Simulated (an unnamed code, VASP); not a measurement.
## Two plane-wave programs on MnF2

```
CELL_PARAMETERS angstrom
4.87340 0.00000 0.00000
0.00000 4.87340 0.00000
0.00000 0.00000 3.30990
ATOMIC_POSITIONS crystal
Mn 0.00000 0.00000 0.00000
Mn 0.50000 0.50000 0.50000
F 0.30500 0.30500 0.00000
F 0.19500 0.80500 0.50000
F 0.69500 0.69500 0.00000
F 0.80500 0.19500 0.50000
```

Alike in both runs: task single point; functional PBEsol; k mesh 4 × 4 × 6; occupations gaussian, width 0.05 eV; no spin polarisation; Hubbard terms Mn d U = 3.0 eV.

|  | VASP | unnamed code |
| --- | --- | --- |
| version | VASP 6.6.1 | unnamed code |
| potentials or method | VASP PAW PBE potentials, release 64 (Mn_pv, F) | scalar-relativistic, plane waves, PAW |
| plane-wave cutoff (eV) | 520 | 420 |
| valence electrons in the cell | 54 | 58 |

|  | VASP | unnamed code | unnamed code less VASP |
| --- | --- | --- | --- |
| gap on the k mesh at the Fermi level (eV) | none | none | - |
| pressure (GPa) | -17.4 | -18.1 | -0.74 |
| traceless stress, the component that is largest in VASP (GPa) | -2.48 | -2.73 | -0.252 |
| rms of the force components (eV/Å) | 0.054 | 0.040 | -0.0145 |

VASP's potentials were made for PBE, not for PBEsol. The programs project onto different local orbitals, so the same U acts differently, and such runs can settle in different states. Atom by atom the forces differ by 0.015 eV/Å (rms over components). A gap of «none» marks a metal or a gap that the smearing closes. VASP's potentials hold 54 valence electrons a cell and the unnamed code's 58, so a difference there can come from the potentials and not from the codes. The unnamed code's warnings: filled band counts differ across k points.

Run times:

- unnamed code: 2.8 s of wall time on 4 threads of an Arm Neoverse V2, started by `dft run input.yaml --threads 4 --pin off --max-ram 6144MiB --backend cpu --events-out ev --progress --plain --runs-dir out`.

Each run was timed once on a shared host, so it is rough. A time includes anything else that the run computed. The unnamed code was a development build. These times show the scale of the cost.
